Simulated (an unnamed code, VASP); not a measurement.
## Bi3F in VASP and in the unnamed code

INCAR

```
ALGO     = Normal         # electronic algorithm
EDIFF    = 1E-6           # SCF threshold, eV
ENCUT    = 600            # plane-wave cutoff, eV
GGA      = PE             # functional
GGA_COMPAT= F            
ISIF     = 2              # what is computed and relaxed
ISMEAR   = 0              # smearing method
LASPH    = T              # aspherical terms in the spheres
LCHARG   = T              # write CHGCAR
LELF     = T              # ELF
LREAL    = F              # projectors in reciprocal space
LVHAR    = T            
LWAVE    = F              # write WAVECAR
NBANDS   = 34             # bands
NELM     = 120            # most SCF steps
PREC     = Accurate       # precision mode
SIGMA    = 0.1            # smearing width, eV
```

File KPOINTS:

```
k-points
0
Gamma
  4 4 4
```

The input POSCAR:

```
Bi3F
1.0
    0.0000000000      3.8880775605      3.8880775605
    3.8880775605      0.0000000000      3.8880775605
    3.8880775605      3.8880775605      0.0000000000
Bi F
3 1
Direct
    0.5000000000      0.5000000000      0.5000000000
    0.2500000000      0.2500000000      0.2500000000
    0.7500000000      0.7500000000      0.7500000000
    0.0000000000      0.0000000000      0.0000000000
```

Input for the unnamed code:

```yaml
crystal:
  lattice:
    - [0.0, 3.8880775605, 3.8880775605]
    - [3.8880775605, 0.0, 3.8880775605]
    - [3.8880775605, 3.8880775605, 0.0]
  atoms:
    - { symbol: Bi, position: [0.5, 0.5, 0.5] }
    - { symbol: Bi, position: [0.25, 0.25, 0.25] }
    - { symbol: Bi, position: [0.75, 0.75, 0.75] }
    - { symbol: F, position: [0.0, 0.0, 0.0] }
basis:
  ecutwfc: 420
kpoints:
  mp_grid: { grid: [4, 4, 4] }
hamiltonian:
  xc: pbe
scf:
  occupations: { method: gaussian, width: 0.1 }
  lower_state_search: "off"
output:
  forces: true
  stress: true
  eigenvalues: true
```

Alike in both runs: task single point; functional PBE; k mesh 4 × 4 × 4; occupations gaussian, width 0.1 eV; no spin polarisation.

```csv
,VASP,unnamed code
version,VASP 6.6.1,unnamed code
potentials or method,"VASP PAW PBE potentials, release 64 (Bi_d, F), cutoff 600 eV","scalar-relativistic, plane waves, PAW"
valence electrons in the cell,52,52
```

```tsv
	VASP	unnamed code	unnamed code less VASP
gap on the k mesh at the Fermi level (eV)	none	none	-
pressure (GPa)	-4.7	-4.6	+0.09
```

A gap of «none» marks a metal or a gap that the smearing closes. The functional is the same, so the differences come from potentials, cutoffs and numerics.

Neither program's run includes spin-orbit coupling.

Time and hardware:

- unnamed code: 1.2 s of wall time on 1 thread of an Intel Xeon 6975P-C (Granite Rapids), started by `dft run input.yaml --threads 1 --pin off --max-ram 2560MiB --backend cpu --events-out ev --progress --plain --runs-dir out`.

Each time is that of a single run on a shared host, so it is rough. A time includes anything else that the run computed. The unnamed code was a development build.
